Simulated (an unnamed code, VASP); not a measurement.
**FeO in VASP and in the unnamed code**

```
CELL_PARAMETERS angstrom
0.00000 2.17629 2.17629
2.17629 0.00000 2.17629
2.17629 2.17629 0.00000
ATOMIC_POSITIONS crystal
Fe 0.00000 0.00000 0.00000
O 0.50000 0.50000 0.50000
```

Change from the starting cell: volume scaled by 1.03.

Alike in both runs: task single point; functional PBE; k mesh 16 × 16 × 16; occupations fermi-dirac, width 0.08 eV; collinear spin.

```csv
,VASP,unnamed code
version,VASP 6.6.1,unnamed code
potentials or method,"VASP PAW PBE potentials, release 64 (Fe, O), cutoff 520 eV","all-electron LAPW, scalar-relativistic"
```

|  | VASP | unnamed code | unnamed code less VASP |
| --- | --- | --- | --- |
| pressure (GPa) | -5.1 | -5.2 | -0.06 |
| net moment per atom (μB) | 2.00 | 2.00 | 0.000 |
| size of the moment on the site where the two differ most (μB) | 0.30 | 0.31 | +0.019 |

Site moments also hang on the region over which each program counts them. The unnamed code ran all-electron here, and VASP with PAW potentials.
